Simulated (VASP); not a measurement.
# TePb (Fm-3m) in VASP: further runs

Runs on TePb. Level: LDA. Tasks: single point, relaxation of cell and atoms.

Everything below comes from runs of VASP 6.6.1. Logs are shortened: lines on timing, memory, paths and dates and some standing lists are left out, and cuts for length are marked.

## 1. The cell of the first run

The structure is cubic, space group Fm-3m (No. 225). Conventional cell: a = 6.381 Å, b = 6.381 Å, c = 6.381 Å, α = 90.00°, β = 90.00°, γ = 90.00°. Pb (site symmetry m-3m) has 6 Te at 3.19 Å within 4.2 Å. Within 4.2 Å of Te (site symmetry m-3m) lie 6 Pb at 3.19 Å.

## 2. Single point, LDA

INCAR

```
SYSTEM = TePb
ALGO     = Normal         ! electronic algorithm
EDIFF    = 1E-6           ! SCF threshold, eV
ENCUT    = 500            ! plane-wave cutoff, eV
GGA      = CA             ! functional
GGA_COMPAT= .FALSE.      
ISIF     = 2              ! what is computed and relaxed
ISMEAR   = 0              ! smearing method
LASPH    = .TRUE.         ! aspherical terms in the spheres
LCHARG   = .FALSE.        ! write CHGCAR
LREAL    = .FALSE.        ! projectors in reciprocal space
LWAVE    = .FALSE.        ! write WAVECAR
NBANDS   = 17             ! bands
NELM     = 120            ! most SCF steps
PREC     = Accurate       ! precision mode
SIGMA    = 0.02           ! smearing width, eV
```

KPOINTS

```
k-points
0
G
  10 10 10
  0 0 0
```

POSCAR

```
TePb
1.0
    0.0000000000      3.1904425257      3.1904425257
    3.1904425257      0.0000000000      3.1904425257
    3.1904425257      3.1904425257      0.0000000000
Pb Te
1 1
Direct
    0.0000000000      0.0000000000      0.0000000000
    0.5000000000      0.5000000000      0.5000000000
```

Potentials or basis: VASP PAW LDA potentials, release 64 (Pb_d, Te).

Command:

```sh
$ cat potpaw_LDA.64/Pb_d/POTCAR potpaw_LDA.64/Te/POTCAR > POTCAR
$ mpirun -np 1 vasp_std > vasp.out
```

OUTCAR:

```text
SYSTEM = TePb
   EDIFF = 1E-6
   ENCUT = 500
   GGA = CA
   ISIF = 2
   ISMEAR = 0
   LASPH = .TRUE.
   LREAL = .FALSE.
   NELM = 120
   PREC = Accurate

 ion  position               nearest neighbor table
   1  0.000  0.000  0.000-   2 3.19   2 3.19   2 3.19   2 3.19   2 3.19   2 3.19
   2  0.500  0.500  0.500-   1 3.19   1 3.19   1 3.19   1 3.19   1 3.19   1 3.19

  LATTYP: Found a face centered cubic cell.
 ALAT       =     6.3808850514

  Lattice vectors:

 A1 = (   0.0000000000,   3.1904425257,   3.1904425257)
 A2 = (   3.1904425257,   0.0000000000,   3.1904425257)
 A3 = (   3.1904425257,   3.1904425257,   0.0000000000)

Analysis of symmetry for initial positions (statically):
=====================================================================
 Subroutine PRICEL returns:
 Original cell was already a primitive cell.

 Routine SETGRP: Setting up the symmetry group for a
 face centered cubic supercell.

 Subroutine GETGRP returns: Found 48 space group operations
 (whereof 48 operations were pure point group operations)
 out of a pool of 48 trial point group operations.

The static configuration has the point symmetry O_h .

Analysis of symmetry for dynamics (positions and initial velocities):
=====================================================================
 Subroutine PRICEL returns:
 Original cell was already a primitive cell.

 Routine SETGRP: Setting up the symmetry group for a
 face centered cubic supercell.

 Subroutine GETGRP returns: Found 48 space group operations
 (whereof 48 operations were pure point group operations)
 out of a pool of 48 trial point group operations.

The dynamic configuration has the point symmetry O_h .

 Subroutine INISYM returns: Found 48 space group operations
 (whereof 48 operations are pure point group operations),
 and found     1 'primitive' translations

----------------------------------------------------------------------------------------

                                     Primitive cell

  volume of cell :      64.9505

  direct lattice vectors                    reciprocal lattice vectors
     0.000000000  3.190442526  3.190442526    -0.156718072  0.156718072  0.156718072
     3.190442526  0.000000000  3.190442526     0.156718072 -0.156718072  0.156718072
     3.190442526  3.190442526  0.000000000     0.156718072  0.156718072 -0.156718072

  length of vectors
     4.511967090  4.511967090  4.511967090     0.271443662  0.271443662  0.271443662

[... 79 lines left out ...]
   NELM   =    120;   NELMIN=  2; NELMDL= -5     # of ELM steps
   EDIFF  = 0.1E-05   stopping-criterion for ELM
   LREAL  =      F    real-space projection
   EDIFFG = 0.1E-04   stopping-criterion for IOM
   NSW    =      0    number of steps for IOM
   IBRION =     -1    ionic relax: 0-MD 1-quasi-New 2-CG
   NFREE  =      0    steps in history (QN), initial steepest desc. (CG)
   ISIF   =      2    stress and relaxation
   ISYM   =      2    0-nonsym 1-usesym 2-fastsym
   POTIM  = 0.5000    time-step for ionic-motion
   TEBEG  =    0.0;   TEEND  =   0.0 temperature during run
   PSTRESS=    0.0 pullay stress
   NELECT =      20.0000    total number of electrons
   NUPDOWN=      -1.0000    fix difference up-down
   EMIN   =  10.00;   EMAX   =-10.00  energy-range for DOS
   EFERMI =   0.00;   METHOD = LEGACY
   ISMEAR =     0;   SIGMA  =   0.02  broadening in eV -4-tet -1-fermi 0-gaus
   EFERMI_NEDOS =   21; number of points for ismear=-14 and -15
   IALGO  =     38    algorithm
   IMIX   =      4    mixing-type and parameters
     AMIX     =   0.40;   BMIX     =  1.00
     AMIX_MAG =   1.60;   BMIX_MAG =  1.00
  volume/ion in A,a.u.               =      32.48       219.15
  Fermi-wavevector in a.u.,A,eV,Ry     =   1.105496  2.089085 16.627976  1.222122
  Thomas-Fermi vector in A             =   2.241984
   LORBIT       =      0    0 simple, 1 ext, 2 COOP (PROOUT), +10 PAW based schemes
   GGA     = CA    functional components
   LHFCALC =     F    Hartree Fock is set to
   AEXX    =    0.0000 exact exchange contribution
   IVDW    =     0    specifies the selected vdW correction
   LEPSILON=     F    determine dielectric tensor
   LRPA    =     F    only Hartree local field effects (RPA)
 non-spin polarized calculation
 Gauss-broadening in eV      SIGMA  =   0.02
  energy-cutoff  :      500.00
  volume of cell :       64.95
 maximum number of plane-waves:      1676
 NGX is ok and might be reduce to    36

 number of electron      19.9999999 magnetization

 Free energy of the ion-electron system (eV)
  ---------------------------------------------------
  ext. energy  EPLUGINS =         0.00000000
  ---------------------------------------------------
  free energy    TOTEN  =        -8.77506878 eV

  energy without entropy =       -8.77506878  energy(sigma->0) =       -8.77506878

 E-fermi :   6.0324     XC(G=0):  -9.7414

 val. band max:        5.9265904749   @ k =   0.5000   0.0000   0.0000
 cond. band min:       6.4813795158   @ k =   0.5000   0.0000   0.0000
 fundamental gap:      0.5547890410
 Fermi energy:         6.0324127093

 k-point     1 :       0.0000    0.0000    0.0000
  band No.  band energies     occupation
      1     -10.8197      2.00000
      2     -10.8197      2.00000
      3     -10.8027      2.00000
      4     -10.8027      2.00000
      5     -10.8027      2.00000
      6      -6.4588      2.00000
[... 457 lines left out ...]
      4     -10.7796      2.00000
      5     -10.7784      2.00000
      6      -5.1109      2.00000
[... 9 lines left out ...]
     16      15.5957      0.00000
     17      16.1004      0.00000

 [... further k-points ...]

------------------------ aborting loop because EDIFF is reached ----------------------------------------

  FORCE on cell =-STRESS in cart. coord.  units (eV):
  Direction    XX          YY          ZZ          XY          YZ          ZX
  --------------------------------------------------------------------------------------
  -------------------------------------------------------------------------------------
  Total        0.0224276      0.0224276      0.0224276      0.0000000     -0.0000000     -0.0000000
  in kB        0.5532355      0.5532355      0.5532355      0.0000000     -0.0000000     -0.0000000
  external PRESSURE =       0.5532355 kB  Pullay stress =       0.0000000 kB

 VOLUME and BASIS-vectors are now :
 -----------------------------------------------------------------------------
  energy-cutoff  :      500.00
  volume of cell :       64.95
      direct lattice vectors                 reciprocal lattice vectors
     0.000000000  3.190442526  3.190442526    -0.156718072  0.156718072  0.156718072
     3.190442526  0.000000000  3.190442526     0.156718072 -0.156718072  0.156718072
     3.190442526  3.190442526  0.000000000     0.156718072  0.156718072 -0.156718072

 POSITION                                       TOTAL-FORCE (eV/Angst)
 -----------------------------------------------------------------------------------
      0.00000      0.00000      0.00000        -0.000000      0.000000      0.000000
      3.19044      3.19044      3.19044         0.000000     -0.000000     -0.000000
 -----------------------------------------------------------------------------------
    total drift:                               -0.000000      0.000000      0.000000

  FREE ENERGIE OF THE ION-ELECTRON SYSTEM (eV)
  ---------------------------------------------------
  free  energy   TOTEN  =        -8.7750687796 eV

  energy  without entropy=       -8.7750687796  energy(sigma->0) =       -8.77506878
```

OSZICAR:

```text
N       E                     dE             d eps       ncg     rms          rms(c)
DAV:   1     0.150741370846E+03    0.15074E+03   -0.88858E+03  1606   0.111E+03
DAV:   2     0.182922644202E+01   -0.14891E+03   -0.14436E+03  1673   0.290E+02
DAV:   3    -0.861561802448E+01   -0.10445E+02   -0.10383E+02  2055   0.851E+01
DAV:   4    -0.887980569351E+01   -0.26419E+00   -0.26407E+00  1955   0.151E+01
DAV:   5    -0.889019872197E+01   -0.10393E-01   -0.10393E-01  2296   0.275E+00    0.364E+00
DAV:   6    -0.878325564563E+01    0.10694E+00   -0.22318E-01  2337   0.353E+00    0.228E+00
DAV:   7    -0.877580082586E+01    0.74548E-02   -0.64127E-02  2181   0.129E+00    0.907E-01
DAV:   8    -0.877514222455E+01    0.65860E-03   -0.74333E-03  1999   0.833E-01    0.108E-01
DAV:   9    -0.877507278064E+01    0.69444E-04   -0.91568E-04  2403   0.287E-01    0.331E-02
DAV:  10    -0.877506806378E+01    0.47169E-05   -0.59907E-05  2075   0.594E-02    0.239E-02
DAV:  11    -0.877506867160E+01   -0.60782E-06   -0.12796E-05  2172   0.214E-02    0.865E-03
DAV:  12    -0.877506877956E+01   -0.10796E-06   -0.93458E-07  1184   0.104E-02
   1 F= -.87750688E+01 E0= -.87750688E+01  d E =-.313376E-16
```

It took 50 s on 1 thread of Intel Xeon 8481C, shared host; peak memory 0.2 GiB.

What came out:

```yaml
Free_energy: -8.7751 eV
Pressure: 0.1 GPa
Band_gap_on_the_k_mesh: 0.55 eV
```

Caveat: spin-orbit coupling is left out, which moves the levels of the heavy elements.

## 3. Single point, LDA

INCAR

```
SYSTEM = TePb
PREC = Accurate
ENCUT = 500
EDIFF = 1E-6
ISMEAR = 0
SIGMA = 0.02
LREAL = .False.
LASPH = .True.
NELM = 120
ALGO = Normal
ISIF = 2
LWAVE = .False.
LCHARG = .True.
LELF = .True.
LVHAR = .True.
NBANDS = 17
GGA_COMPAT = .False.
```

KPOINTS

```
Automatic mesh
0
Gamma
  8 8 8
  0 0 0
```

POSCAR is that of step 2.

Potentials or basis: VASP PAW LDA potentials, release 64 (Pb_d, Te).

Command:

```sh
$ cat potpaw_LDA.64/Pb_d/POTCAR potpaw_LDA.64/Te/POTCAR > POTCAR
$ mpirun -np 1 vasp_std > vasp.out
```

It took 26 s on 1 thread of Intel Xeon 8481C, shared host; peak memory 0.18 GiB.

Results (log left out):

```yaml
Free_energy: -8.7747 eV
Pressure: 0.1 GPa
Band_gap_on_the_k_mesh: 0.55 eV
```

Levels at points of the mesh, in eV from the valence-band top:
| k point | band 6 | band 7 | band 8 | band 9 | band 10 | band 11 | band 12 | band 13 | band 14 | band 15 |
| --- | --- | --- | --- | --- | --- | --- | --- | --- | --- | --- |
| (0.00, 0.00, 0.00) | -12.39 | -5.58 | -1.50 | -1.50 | -1.50 | 4.02 | 4.02 | 4.02 | 5.69 | 5.69 |
| (0.50, 0.00, 0.00) | -10.85 | -8.85 | -1.00 | -1.00 | 0.00 | 0.55 | 1.10 | 1.10 | 8.33 | 9.20 |
| (0.50, 0.50, 0.00) | -10.56 | -7.42 | -4.83 | -3.04 | -3.04 | 3.08 | 5.52 | 5.52 | 6.82 | 10.17 |

Caveat: spin-orbit coupling is left out, which moves the levels of the heavy elements. A k mesh can miss the band edges.

## 4. Relaxation of cell and atoms, LDA

INCAR

```
ALGO = Normal ; EDIFF = 1E-7
EDIFFG = -0.002 ; ENCUT = 500
GGA = CA ; GGA_COMPAT = False
IBRION = 2 ; ISIF = 3
ISMEAR = 0 ; LASPH = True
LCHARG = False ; LREAL = False
LWAVE = False ; NELM = 120
NELMIN = 4 ; NSW = 100
PREC = Accurate ; SIGMA = 0.02
```

KPOINTS

```
k-points
0
Gamma
  10 10 10
```

POSCAR is that of step 3.

Command:

```sh
$ cat potpaw_LDA.64/Pb_d/POTCAR potpaw_LDA.64/Te/POTCAR > POTCAR
$ mpirun -np 1 vasp_std > vasp.out
```

Wall time 52 s (1 thread of Intel Xeon 8481C, shared host); peak memory 0.2 GiB.

Results (log left out):

| Quantity | Value |
| --- | --- |
| Free energy | -8.7751 eV |
| Relaxed volume | 32.51 Å³/atom |
| Relaxed cell | a = 4.514 Å, b = 4.514 Å, c = 4.514 Å, α = 60.00°, β = 60.00°, γ = 60.00° |
| Space group after relaxing (to 0.1 Å) | Fm-3m (No. 225) |
| Energy gained by relaxing | 0.0 meV/atom |
| Ionic steps | 4 |
| Pressure after relaxing | 0.0 GPa |
| Band gap on the k mesh | 0.56 eV |

Final structure:
```yaml
crystal:
  lattice:
    - [0.00000, 3.19169, 3.19169]
    - [3.19169, 0.00000, 3.19169]
    - [3.19169, 3.19169, 0.00000]
  atoms:
    - { symbol: Pb, position: [0.00000, 0.00000, 0.00000] }
    - { symbol: Te, position: [0.50000, 0.50000, 0.50000] }
```

Levels at points of the mesh, in eV from the valence-band top:
| k point | band 7 | band 8 | band 9 | band 10 | band 11 | band 12 | band 13 | band 14 |
| --- | --- | --- | --- | --- | --- | --- | --- | --- |
| (0.00, 0.00, 0.00) | -5.59 | -1.50 | -1.50 | -1.50 | 4.02 | 4.02 | 4.02 | 5.69 |
| (0.50, 0.00, 0.00) | -8.85 | -0.99 | -0.99 | 0.00 | 0.56 | 1.10 | 1.10 | 8.33 |
| (0.50, 0.50, 0.00) | -7.42 | -4.82 | -3.03 | -3.03 | 3.08 | 5.51 | 5.51 | 6.81 |

Caveat: spin-orbit coupling is left out, which moves the levels of the heavy elements.

## 5. Overview

| task | cell | k mesh | gap on the mesh (eV) | pressure (GPa) |
| --- | --- | --- | --- | --- |
| single point | a = 4.512 Å, angles 60.0°, 2 atoms | 10 × 10 × 10 | 0.55 | 0.1 |
| single point | a = 4.512 Å, angles 60.0°, 2 atoms | 8 × 8 × 8 | 0.55 | 0.1 |
| relaxation of cell and atoms | relaxed from a = 4.512 Å, angles 60.0°, 2 atoms | 10 × 10 × 10 | 0.56 | 0.0 |

Alike in all rows: level LDA; potentials or basis VASP PAW LDA potentials, release 64 (Pb_d, Te); no spin polarisation; cutoff (eV) 500; smearing gaussian 0.02 eV.

Caveats: spin-orbit coupling is left out, which moves the levels of the heavy elements.

Total energies depend on the potentials used, so only differences within one code and one set of settings carry meaning.
